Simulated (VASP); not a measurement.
**GaSb: single point with PBEsol**

The system is GaSb.

```
Ga Sb
1.0
     0.00000    3.13200    3.05561
     3.13200    0.00000    3.05561
     3.13200    3.13200    0.00000
Ga Sb
1 1
Direct
  0.00000 0.00000 0.00000
  0.75000 0.75000 0.75000
```

This cell differs from its parent crystal: strain +0.025 along x and y, +0.000 along z.

```json
{
  "Program": "VASP 6.6.1",
  "Task": "single point",
  "Functional": "PBEsol",
  "Potentials or basis": "VASP PAW PBE potentials, release 64 (Ga_d, Sb)",
  "Cutoff": "520 eV",
  "k mesh": "18 × 18 × 18",
  "Occupations": "gaussian, width 0.15 eV",
  "Spin": "no spin polarisation"
}
```

- Pressure: -2.2 GPa
- Band gap on the k mesh: 0.10 eV (least direct gap 0.13 eV)

Stress tensor (GPa, compression positive):
```
-2.53  0.00  0.00
 0.00 -2.53  0.00
 0.00  0.00 -1.52
```

Levels at points of the mesh, in eV from the valence-band top:
| k point | band 6 | band 7 | band 8 | band 9 | band 10 | band 11 | band 12 | band 13 |
| --- | --- | --- | --- | --- | --- | --- | --- | --- |
| (0.00, 0.00, 0.00) | -11.18 | -0.32 | -0.04 | -0.04 | 0.10 | 2.73 | 2.80 | 2.80 |
| (0.50, 0.00, 0.00) | -9.67 | -6.16 | -1.16 | -0.99 | 0.26 | 3.66 | 3.80 | 6.36 |
| (0.50, 0.50, 0.00) | -8.85 | -6.54 | -2.51 | -2.51 | 0.78 | 1.16 | 8.39 | 8.39 |
| (0.50, 0.00, 0.50) | -8.93 | -6.65 | -2.38 | -2.36 | 0.96 | 1.30 | 8.33 | 8.35 |

Wall time 3.5 min on 1 thread of Intel(R) Xeon(R) 6975P-C (Granite Rapids) (shared host), peak memory 0.58 GiB.

Caveat: the cell differs from its parent crystal (strain +0.025 along x and y, +0.000 along z); the smearing spreads over this small gap; semilocal functionals underestimate gaps, and a narrow one can read as zero; the PAW data sets were made with another functional, which shifts forces and pressure a little; spin-orbit coupling is left out, which moves the levels of the heavy elements. A k mesh can miss the band edges.
